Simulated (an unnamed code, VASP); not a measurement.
**Two plane-wave programs on Mo6CO**

```
Mo C O
1.0
     4.46958    0.00000    0.00000
    -2.23479    3.87077    0.00000
     0.00000    0.00000   22.25957
Mo C O
6 1 1
Direct
  0.66667 0.33333 0.17970
  0.33333 0.66667 0.22068
  0.00000 0.00000 0.26167
  0.66667 0.33333 0.29905
  0.33333 0.66667 0.33552
  0.00000 0.00000 0.37106
  0.16667 0.33333 0.47528
  0.31140 0.62280 0.48877
```

Alike in both runs: task single point; functional PBE; k mesh 6 × 6 × 1; occupations gaussian, width 0.1 eV; no spin polarisation.

|  | VASP | unnamed code |
| --- | --- | --- |
| version | VASP 6.6.1 | unnamed code |
| potentials or method | VASP PAW PBE potentials, release 64 (Mo_sv, C, O) | scalar-relativistic, plane waves, PAW |
| plane-wave cutoff (eV) | 520 | 420 |
| valence electrons in the cell | 94 | 94 |

```csv
,VASP,unnamed code,unnamed code less VASP
gap on the k mesh at the Fermi level (eV),none,none,-
rms of the force components (eV/Å),0.608,0.669,+0.0608
```

Atom by atom the forces differ by 0.228 eV/Å (rms over components). A gap of «none» marks a metal or a gap that the smearing closes.

Noted on VASP's run: the standard files for N, O and F lose accuracy on very short bonds.

Time and hardware:

- unnamed code: 32 s of wall time on 2 threads of an Arm Neoverse N1, started by `dft run input.yaml --threads 2 --pin off --max-ram 6144MiB --backend cpu --events-out ev --progress --plain --runs-dir out`.

Each run was timed once on a shared host, so it is rough. A run may also have computed things that aren't shown. The unnamed code was a development build. These times show the scale of the cost.
